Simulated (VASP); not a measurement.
# Al4Sn3 (F-43m) in VASP: further runs

Runs on Al4Sn3. Level: PBE. Tasks: single point, relaxation of cell and atoms.

Program: VASP 6.6.1. These are calculated values, not measurements. Logs are shortened: lines on timing, memory, paths and dates and some standing lists are left out, and cuts for length are marked.

### 1 The cell of the first run

It takes space group F-43m (No. 216, cubic). Conventional cell: a = 9.465 Å, b = 9.465 Å, c = 9.465 Å, α = 90.00°, β = 90.00°, γ = 90.00°. Al (site symmetry 3m) has 1 Sn at 2.52 Å and 3 Al at 2.58 Å within 3.3 Å. Sn (site symmetry -43m) has 4 Al at 2.52 Å within 3.3 Å. Sn (site symmetry -43m) has 12 Al at 3.87 Å and 10 Sn at 4.10 to 4.73 Å within 5.1 Å. Sn (site symmetry -43m) has 12 Al at 4.03 Å and 8 Sn at 4.10 Å within 5.3 Å.

The cell was generated, and may not be a known phase.

### 2 Single point, PBE

INCAR

```
PREC = Accurate
ENCUT = 500
EDIFF = 1E-6
ISMEAR = 0
SIGMA = 0.2
LREAL = False
LASPH = True
NELM = 120
ALGO = Normal
ISIF = 2
LWAVE = False
LCHARG = False
GGA = PE
NBANDS = 36
GGA_COMPAT = False
```

KPOINTS

```
Automatic mesh
0
Gamma
  3 3 3
```

POSCAR

```
Al4Sn3
1.0
    0.0000000000      4.7326618765      4.7326618765
    4.7326618765      0.0000000000      4.7326618765
    4.7326618765      4.7326618765      0.0000000000
Al Sn
4 3
Direct
    0.5963328456      0.5963328456      0.5963328456
    0.5963328456      0.5963328456      0.2110014631
    0.5963328456      0.2110014631      0.5963328456
    0.2110014631      0.5963328456      0.5963328456
    0.7500000000      0.7500000000      0.7500000000
    0.2500000000      0.2500000000      0.2500000000
    0.0000000000      0.0000000000      0.0000000000
```

Potentials or basis: VASP PAW PBE potentials, release 64 (Al, Sn_d).

On the command line:

```console
> cat potpaw_PBE.64/Al/POTCAR potpaw_PBE.64/Sn_d/POTCAR > POTCAR
> mpirun -np 1 vasp_std > vasp.out
```

OUTCAR:

```text
PREC = Accurate
   ENCUT = 500
   EDIFF = 1E-6
   ISMEAR = 0
   LREAL = False
   LASPH = True
   NELM = 120
   ISIF = 2
   GGA = PE

 ion  position               nearest neighbor table
   1  0.596  0.596  0.596-   5 2.52   3 2.58   4 2.58   2 2.58
   2  0.596  0.596  0.211-   5 2.52   3 2.58   4 2.58   1 2.58
   3  0.596  0.211  0.596-   5 2.52   2 2.58   4 2.58   1 2.58
   4  0.211  0.596  0.596-   5 2.52   2 2.58   3 2.58   1 2.58
   5  0.750  0.750  0.750-   2 2.52   3 2.52   4 2.52   1 2.52
   6  0.250  0.250  0.250-
   7  0.000  0.000  0.000-

  LATTYP: Found a face centered cubic cell.
 ALAT       =     9.4653237530

  Lattice vectors:

 A1 = (   0.0000000000,   4.7326618765,   4.7326618765)
 A2 = (   4.7326618765,   0.0000000000,   4.7326618765)
 A3 = (   4.7326618765,   4.7326618765,   0.0000000000)

Analysis of symmetry for initial positions (statically):
=====================================================================
 Subroutine PRICEL returns:
 Original cell was already a primitive cell.

 Routine SETGRP: Setting up the symmetry group for a
 face centered cubic supercell.

 Subroutine GETGRP returns: Found 24 space group operations
 (whereof 24 operations were pure point group operations)
 out of a pool of 48 trial point group operations.

The static configuration has the point symmetry T_d .

Analysis of symmetry for dynamics (positions and initial velocities):
=====================================================================
 Subroutine PRICEL returns:
 Original cell was already a primitive cell.

 Routine SETGRP: Setting up the symmetry group for a
 face centered cubic supercell.

 Subroutine GETGRP returns: Found 24 space group operations
 (whereof 24 operations were pure point group operations)
 out of a pool of 48 trial point group operations.

The dynamic configuration has the point symmetry T_d .

 Subroutine INISYM returns: Found 24 space group operations
 (whereof 24 operations are pure point group operations),
 and found     1 'primitive' translations

----------------------------------------------------------------------------------------

                                     Primitive cell

  volume of cell :     212.0052

  direct lattice vectors                    reciprocal lattice vectors
     0.000000000  4.732661876  4.732661876    -0.105648790  0.105648790  0.105648790
     4.732661876  0.000000000  4.732661876     0.105648790 -0.105648790  0.105648790
     4.732661876  4.732661876  0.000000000     0.105648790  0.105648790 -0.105648790

  length of vectors
     6.692994612  6.692994612  6.692994612     0.182989072  0.182989072  0.182989072

  position of ions in fractional coordinates (direct lattice)
     0.596332846  0.596332846  0.596332846
     0.596332846  0.596332846  0.211001463
     0.596332846  0.211001463  0.596332846
     0.211001463  0.596332846  0.596332846
     0.750000000  0.750000000  0.750000000
     0.250000000  0.250000000  0.250000000
     0.000000000  0.000000000  0.000000000

  ion indices of the primitive-cell ions
   primitive index   ion index
                 1           1
                 2           2
                 3           3
                 4           4
                 5           5
                 6           6
                 7           7

----------------------------------------------------------------------------------------

 KPOINTS: Automatic mesh

Automatic generation of k-mesh.
 Grid dimensions read from file:
 generate k-points for:    3    3    3

 Generating k-lattice:

  Cartesian coordinates                     Fractional coordinates (reciprocal lattice)
    -0.035216263  0.035216263  0.035216263     0.333333333  0.000000000  0.000000000
     0.035216263 -0.035216263  0.035216263     0.000000000  0.333333333  0.000000000
     0.035216263  0.035216263 -0.035216263     0.000000000  0.000000000  0.333333333

  Length of vectors
     0.060996357  0.060996357  0.060996357

  Shift w.r.t. Gamma in fractional coordinates (k-lattice)
     0.000000000  0.000000000  0.000000000

 Subroutine IBZKPT returns following result:
 ===========================================

 Found      4 irreducible k-points:

 Following reciprocal coordinates:
            Coordinates               Weight
  0.000000  0.000000  0.000000      1.000000
  0.333333  0.000000  0.000000      8.000000
  0.333333  0.333333  0.000000      6.000000
 -0.333333  0.333333  0.000000     12.000000
   k-points           NKPTS =      4   k-points in BZ     NKDIM =      4   number of bands    NBANDS=     36
   number of dos      NEDOS =    301   number of ions     NIONS =      7
   total plane-waves  NPLWV = 125000
   dimension x,y,z NGX =    50 NGY =   50 NGZ =   50
   dimension x,y,z NGXF=   100 NGYF=  100 NGZF=  100
   ions per type =               4   3
   NGX,Y,Z   is equivalent  to a cutoff of  12.42, 12.42, 12.42 a.u.
   NGXF,Y,Z  is equivalent  to a cutoff of  24.84, 24.84, 24.84 a.u.
 SYSTEM =  unknown system
   PREC   = accura    normal or accurate (medium, high low for compatibility)
   ISTART =      0    job   : 0-new  1-cont  2-samecut
   ICHARG =      2    charge: 1-file 2-atom 10-const
   ISPIN  =      1    spin polarized calculation?
   LNONCOLLINEAR =      F non collinear calculations
   LSORBIT =      F    spin-orbit coupling
   LASPH  =      T    aspherical Exc in radial PAW
   ENCUT  =  500.0 eV  36.75 Ry    6.06 a.u.  12.20 12.20 12.20*2*pi/ulx,y,z
   NELM   =    120;   NELMIN=  2; NELMDL= -5     # of ELM steps
   EDIFF  = 0.1E-05   stopping-criterion for ELM
   LREAL  =      F    real-space projection
   EDIFFG = 0.1E-04   stopping-criterion for IOM
   NSW    =      0    number of steps for IOM
   IBRION =     -1    ionic relax: 0-MD 1-quasi-New 2-CG
   NFREE  =      0    steps in history (QN), initial steepest desc. (CG)
   ISIF   =      2    stress and relaxation
   ISYM   =      2    0-nonsym 1-usesym 2-fastsym
   POTIM  = 0.5000    time-step for ionic-motion
   TEBEG  =    0.0;   TEEND  =   0.0 temperature during run
   PSTRESS=    0.0 pullay stress
   NELECT =      54.0000    total number of electrons
   NUPDOWN=      -1.0000    fix difference up-down
   EMIN   =  10.00;   EMAX   =-10.00  energy-range for DOS
   EFERMI =   0.00;   METHOD = LEGACY
   ISMEAR =     0;   SIGMA  =   0.20  broadening in eV -4-tet -1-fermi 0-gaus
   EFERMI_NEDOS =   21; number of points for ismear=-14 and -15
   IALGO  =     38    algorithm
   IMIX   =      4    mixing-type and parameters
     AMIX     =   0.40;   BMIX     =  1.00
     AMIX_MAG =   1.60;   BMIX_MAG =  1.00
  volume/ion in A,a.u.               =      30.29       204.38
  Fermi-wavevector in a.u.,A,eV,Ry     =   1.037745  1.961054 14.652311  1.076914
  Thomas-Fermi vector in A             =   2.172197
   LORBIT       =      0    0 simple, 1 ext, 2 COOP (PROOUT), +10 PAW based schemes
   GGA     = PE    functional components
   LHFCALC =     F    Hartree Fock is set to
   AEXX    =    0.0000 exact exchange contribution
   IVDW    =     0    specifies the selected vdW correction
   LEPSILON=     F    determine dielectric tensor
   LRPA    =     F    only Hartree local field effects (RPA)
 non-spin polarized calculation
 Gauss-broadening in eV      SIGMA  =   0.20
  energy-cutoff  :      500.00
  volume of cell :      212.01
 maximum number of plane-waves:      5405
 NGX is ok and might be reduce to    50

 number of electron      53.9999995 magnetization

 Free energy of the ion-electron system (eV)
  ---------------------------------------------------
  ext. energy  EPLUGINS =         0.00000000
  ---------------------------------------------------
  free energy    TOTEN  =       -22.21898857 eV

  energy without entropy =      -22.16837877  energy(sigma->0) =      -22.19368367

 E-fermi :   4.3485     XC(G=0):  -8.6790

 val. band max:        4.3146021221   @ k =   0.3333   0.0000   0.0000
 cond. band min:       4.4894275567   @ k =   0.0000   0.0000   0.0000
 fundamental gap:      0.1748254346
 Fermi energy:         4.3484542740

 k-point     1 :       0.0000    0.0000    0.0000
  band No.  band energies     occupation
      1     -17.3586      2.00000
      2     -17.3586      2.00000
      3     -17.3586      2.00000
      4     -17.3567      2.00000
      5     -17.3567      2.00000
      6     -17.3413      2.00000
[... 28 lines left out ...]
     35       9.9481      0.00000
     36       9.9483      0.00000

 k-point     2 :       0.3333    0.0000    0.0000
  band No.  band energies     occupation
      1     -17.3590      2.00000
      2     -17.3590      2.00000
      3     -17.3582      2.00000
      4     -17.3563      2.00000
      5     -17.3563      2.00000
      6     -17.3416      2.00000
[... 28 lines left out ...]
     35       8.5014      0.00000
     36       8.5016      0.00000

 k-point     3 :       0.3333    0.3333    0.0000
  band No.  band energies     occupation
      1     -17.3592      2.00000
      2     -17.3592      2.00000
      3     -17.3580      2.00000
      4     -17.3562      2.00000
      5     -17.3561      2.00000
      6     -17.3418      2.00000
[... 28 lines left out ...]
     35       7.9180      0.00000
     36       8.4244      0.00000

 k-point     4 :      -0.3333    0.3333    0.0000
  band No.  band energies     occupation
      1     -17.3596      2.00000
      2     -17.3593      2.00000
      3     -17.3575      2.00000
      4     -17.3561      2.00000
      5     -17.3560      2.00000
      6     -17.3419      2.00000
[... 28 lines left out ...]
     35       7.4801      0.00000
     36       7.5586      0.00000

------------------------ aborting loop because EDIFF is reached ----------------------------------------

  FORCE on cell =-STRESS in cart. coord.  units (eV):
  Direction    XX          YY          ZZ          XY          YZ          ZX
  --------------------------------------------------------------------------------------
  -------------------------------------------------------------------------------------
  Total       -0.1837821     -0.1837821     -0.1837821     -0.0000000      0.0000000     -0.0000000
  in kB       -1.3888883     -1.3888883     -1.3888883     -0.0000000      0.0000000     -0.0000000
  external PRESSURE =      -1.3888883 kB  Pullay stress =       0.0000000 kB

 VOLUME and BASIS-vectors are now :
 -----------------------------------------------------------------------------
  energy-cutoff  :      500.00
  volume of cell :      212.01
      direct lattice vectors                 reciprocal lattice vectors
     0.000000000  4.732661876  4.732661876    -0.105648790  0.105648790  0.105648790
     4.732661876  0.000000000  4.732661876     0.105648790 -0.105648790  0.105648790
     4.732661876  4.732661876  0.000000000     0.105648790  0.105648790 -0.105648790

 POSITION                                       TOTAL-FORCE (eV/Angst)
 -----------------------------------------------------------------------------------
      5.64448      5.64448      5.64448        -0.054064     -0.054064     -0.054064
      3.82084      3.82084      5.64448         0.054064      0.054064     -0.054064
      3.82084      5.64448      3.82084         0.054064     -0.054064      0.054064
      5.64448      3.82084      3.82084        -0.054064      0.054064      0.054064
      7.09899      7.09899      7.09899        -0.000000     -0.000000     -0.000000
      2.36633      2.36633      2.36633        -0.000000     -0.000000     -0.000000
      0.00000      0.00000      0.00000        -0.000000     -0.000000     -0.000000
 -----------------------------------------------------------------------------------
    total drift:                                0.000000      0.000000      0.000000

  FREE ENERGIE OF THE ION-ELECTRON SYSTEM (eV)
  ---------------------------------------------------
  free  energy   TOTEN  =       -22.2189885705 eV

  energy  without entropy=      -22.1683787718  energy(sigma->0) =      -22.19368367
```

Wall time 79 s (1 thread of Intel Xeon 8481C, shared host); peak memory 0.33 GiB.

What came out:

```yaml
Free_energy: -22.2190 eV
Pressure: -0.1 GPa
Largest_force: 0.094 eV/Å
Band_gap_on_the_k_mesh: zero (bands 27 and 28 overlap by 0.98 eV)
```

Forces in eV/Å, atoms in the order of the input:
```
Al  -0.054 -0.054 -0.054
Al   0.054  0.054 -0.054
Al   0.054 -0.054  0.054
Al  -0.054  0.054  0.054
Sn   0.000  0.000  0.000
Sn   0.000  0.000  0.000
Sn   0.000  0.000  0.000
```

Caveat: the k points lie up to 0.38 Å⁻¹ apart, too coarse for converged energies and pressures of a metal; spin-orbit coupling is left out, which moves the levels of the heavy elements.

### 3 Relaxation of cell and atoms, PBE

This run uses another cell than the first one, of 24.59 Å³/atom.

INCAR

```
  PREC = Accurate
  ENCUT = 500
  EDIFF = 1E-7
  ISMEAR = 0
  SIGMA = 0.2
  LREAL = False
  LASPH = True
  NELM = 120
  ALGO = Normal
  ISIF = 3
  LWAVE = False
  LCHARG = False
  GGA = PE
  IBRION = 2
  NSW = 36
  EDIFFG = -0.08
  GGA_COMPAT = False
  NELMIN = 4
```

KPOINTS is that of step 2.

POSCAR

```
Al4Sn3
1.0
    0.0000000000      4.4152229300      4.4152229300
    4.4152229300      0.0000000000      4.4152229300
    4.4152229300      4.4152229300      0.0000000000
Al Sn
4 3
Direct
    0.5780193400      0.5780193400      0.5780193400
    0.5780193400      0.5780193400      0.2659419800
    0.5780193400      0.2659419800      0.5780193400
    0.2659419800      0.5780193400      0.5780193400
    0.7500000000      0.7500000000      0.7500000000
    0.2500000000      0.2500000000      0.2500000000
    0.0000000000      0.0000000000      0.0000000000
```

Potentials or basis: VASP PAW PBE potentials, release 64 (Al, Sn_d).

On the command line:

```console
> cat potpaw_PBE.64/Al/POTCAR potpaw_PBE.64/Sn_d/POTCAR > POTCAR
> mpirun -np 1 vasp_std > vasp.out
```

It took 7.8 min on 1 thread of Intel Xeon 8481C, shared host; peak memory 0.33 GiB.

The run converged. Its results:

```
Free energy                           : -22.2162 eV
Relaxed volume                        : 30.16 Å³/atom
Relaxed cell                          : a = 6.684 Å, b = 6.684 Å, c = 6.684 Å, α = 60.00°, β = 60.00°, γ = 60.00°
Space group after relaxing (to 0.1 Å) : F-43m (No. 216)
Pressure after relaxing               : 0.1 GPa
Band gap on the k mesh                : zero (bands 27 and 28 overlap by 0.98 eV)
```

Final structure:
```
Al Sn
1.0
     0.00000    4.72596    4.72596
     4.72596    0.00000    4.72596
     4.72596    4.72596    0.00000
Al Sn
4 3
Direct
  0.59613 0.59613 0.59613
  0.59613 0.59613 0.21162
  0.59613 0.21162 0.59613
  0.21162 0.59613 0.59613
  0.75000 0.75000 0.75000
  0.25000 0.25000 0.25000
  0.00000 0.00000 0.00000
```

Levels at points of the mesh, in eV from the Fermi level:
```csv
k point,band 24,band 25,band 26,band 27,band 28,band 29,band 30,band 31
"(0.00, 0.00, 0.00)",-2.52,-2.52,-0.73,-0.73,-0.73,0.14,0.14,2.43
```

Caveat: the k points lie up to 0.38 Å⁻¹ apart in the final cell, too coarse for converged energies and pressures of a metal; the volume moved by over 15 % at a fixed basis, so the end points are rough; spin-orbit coupling is left out, which moves the levels of the heavy elements.

The gap in the log of VASP goes by the Fermi energy; the results here count the filled bands.